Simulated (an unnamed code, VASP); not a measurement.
# GeI in VASP and in the unnamed code

```xyz
4
Lattice="2.2431 -5.9185 0.0000 2.2431 5.9185 0.0000 0.0000 0.0000 4.4560" Properties=species:S:1:pos:R:3 pbc="T T T"
Ge    2.2431   -4.1903    3.3420
Ge    2.2431    4.1903    1.1140
I     2.2431   -0.5919    3.3420
I     2.2431    0.5919    1.1140
```

Alike in both runs: task single point; functional PBE; k mesh 4 × 4 × 4; occupations gaussian, width 0.1 eV; no spin polarisation.

|  | VASP | unnamed code |
| --- | --- | --- |
| version | VASP 6.6.1 | unnamed code |
| potentials or method | VASP PAW PBE potentials, release 64 (Ge_d, I) | scalar-relativistic, plane waves, PAW |
| plane-wave cutoff (eV) | 520 | 420 |
| valence electrons in the cell | 42 | 62 |

|  | VASP | unnamed code | unnamed code less VASP |
| --- | --- | --- | --- |
| gap on the k mesh at the Fermi level (eV) | none | none | - |
| pressure (GPa) | 11.6 | 11.7 | +0.01 |
| traceless stress, the component that is largest in VASP (GPa) | 16.18 | 16.25 | +0.074 |
| rms of the force components (eV/Å) | 2.600 | 2.611 | +0.0109 |

Atom by atom the forces differ by 0.011 eV/Å (rms over components). A gap of «none» marks a metal or a gap that the smearing closes. VASP's potentials hold 42 valence electrons a cell and the unnamed code's 62, so a difference there can come from the potentials and not from the codes.

The k mesh is coarse, so the values compare programs but aren't converged. Neither program's run includes spin-orbit coupling.

Run times:

- unnamed code: 3.4 s of wall time on 1 thread of an Intel Xeon 6975P-C (Granite Rapids), started by `dft run input.yaml --threads 1 --pin off --max-ram 2560MiB --backend cpu --events-out ev --progress --plain --runs-dir out`.

Each time is that of a single run on a host shared with other jobs, which can slow it. A time includes anything else that the run computed. The unnamed code was a development build. These times show the scale of the cost.
